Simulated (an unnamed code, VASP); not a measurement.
# Two plane-wave programs on BRu4

The input INCAR:

```
SYSTEM = BRu4
PREC     = Accurate       ! precision mode
ENCUT    = 600            ! plane-wave cutoff, eV
EDIFF    = 1E-6           ! SCF threshold, eV
ISMEAR   = 0              ! smearing method
SIGMA    = 0.1            ! smearing width, eV
LREAL    = .False.        ! projectors in reciprocal space
LASPH    = .True.         ! aspherical terms in the spheres
NELM     = 80             ! most SCF steps
ALGO     = Fast           ! electronic algorithm
ISIF     = 3              ! what is computed and relaxed
LWAVE    = .False.        ! write WAVECAR
LCHARG   = .False.        ! write CHGCAR
GGA      = PE             ! functional
IBRION   = 2              ! ionic algorithm
NSW      = 100            ! ionic steps
EDIFFG   = -0.01          ! ionic threshold
```

Contents of KPOINTS:

```
Automatic mesh
0
Gamma
  10 10 10
  0 0 0
```

File POSCAR:

```
BRu4
1.0
   -2.5905750023      2.5905750023      2.5905750023
    2.5905750023     -2.5905750023      2.5905750023
    2.5905750023      2.5905750023     -2.5905750023
B Ru
1 4
Direct
    0.0000000000      0.0000000000      0.0000000000
    0.5000000000      0.5000000000      0.5000000000
    0.0000000000      0.0000000000      0.5000000000
    0.0000000000      0.5000000000      0.0000000000
    0.5000000000      0.0000000000      0.0000000000
```

Input for the unnamed code:

```yaml
crystal:
  lattice:
    - [-2.5905750023, 2.5905750023, 2.5905750023]
    - [2.5905750023, -2.5905750023, 2.5905750023]
    - [2.5905750023, 2.5905750023, -2.5905750023]
  atoms:
    - { symbol: B, position: [0.0, 0.0, 0.0] }
    - { symbol: Ru, position: [0.5, 0.5, 0.5] }
    - { symbol: Ru, position: [0.0, 0.0, 0.5] }
    - { symbol: Ru, position: [0.0, 0.5, 0.0] }
    - { symbol: Ru, position: [0.5, 0.0, 0.0] }
basis:
  ecutwfc: 420
kpoints:
  mp_grid: { grid: [10, 10, 10] }
hamiltonian:
  xc: pbe
scf:
  occupations: { method: gaussian, width: 0.1 }
output:
  forces: true
  stress: true
  eigenvalues: true
  write_density: true
  write_potential: true
  elf: true
  volumetric_format: npy
relax:
  adjacent_minimum: "off"
  f_tol: 0.01
  max_steps: 80
  cell: { stress_tol: 0.05 }
```

Alike in both runs: task relaxation of cell and atoms; functional PBE; k mesh 10 × 10 × 10; occupations gaussian, width 0.1 eV; no spin polarisation.

|  | VASP | unnamed code |
| --- | --- | --- |
| version | VASP 6.6.1 | unnamed code |
| potentials or method | VASP PAW PBE potentials, release 64 (B, Ru_pv) | scalar-relativistic, plane waves, PAW |
| plane-wave cutoff (eV) | 600 | 420 |
| valence electrons in the cell | 59 | 67 |

```csv
,VASP,unnamed code,unnamed code less VASP
"gap on the k mesh at the Fermi level, each at its own relaxed structure (eV)",none,none,-
relaxed volume (Å³/atom),13.92,13.92,+0.002
relaxed length of the cell vector where the two differ most in proportion (Å),4.488,4.488,+0.0002
```

A gap of «none» marks a metal or a gap that the smearing closes. VASP's potentials hold 59 valence electrons a cell and the unnamed code's 67, so a difference there can come from the potentials and not from the codes.

Cost of the runs:

|  | unnamed code | VASP |
| --- | --- | --- |
| wall time | 31 s | not given |
| run on | 1 thread | 1 core |
| processor | Intel Xeon at 2.7 GHz | AMD EPYC 7R43 (Zen 3) |
| launch command | `dft run input.yaml --threads 1 --pin off --max-ram 2560MiB --backend cpu --events-out ev --progress --plain --runs-dir out` | `mpirun -np 1 vasp_std > vasp.out` |

Each time is that of a single run on a shared host, so it is rough. The unnamed code's time covers its whole relaxation, of 4 steps. The unnamed code was a development build.
